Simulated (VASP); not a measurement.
The system is MgB2.

```
Mg B
1.0
     3.08500    0.00000    0.00000
    -1.54250    2.67169    0.00000
     0.00000    0.00000    3.52300
Mg B
1 2
Direct
  0.00000 0.00000 0.00000
  0.33333 0.66667 0.50000
  0.66667 0.33333 0.50000
```

Base run:

| Item | Value |
| --- | --- |
| Program | VASP 6.6.1 |
| Functional | PBEsol |
| Potentials or basis | VASP PAW PBE potentials, release 64 (Mg, B) |
| Cutoff | 520 eV |
| k mesh | 12 × 12 × 9 |
| Occupations | fermi-dirac, width 0.05 eV |
| Spin | no spin polarisation |

Its results: band gap on the k mesh zero (bands 4 and 5 overlap by 3.73 eV); pressure -3.2 GPa.

The run is repeated on the same cell with these changes: functional from PBEsol to LDA; potentials or basis from VASP PAW PBE potentials, release 64 (Mg, B) to VASP PAW LDA potentials, release 64 (Mg, B). What comes out?

Band gap on the k mesh zero (bands 4 and 5 overlap by 3.70 eV); pressure -8.2 GPa.

Caveats: the cell stands under tension; the PAW data sets were made with another functional, which shifts forces and pressure a little (at least some runs).

Cost: of two timed runs behind this (inputs of 3 atoms), the shorter took 14 s of wall time and the longer 36 s, on one MPI rank of Intel Xeon (Emerald Rapids) or Intel Xeon 8481C. Launch command: `mpirun -np 1 vasp_std > vasp.out`. The hosts were shared, so the times are rough.
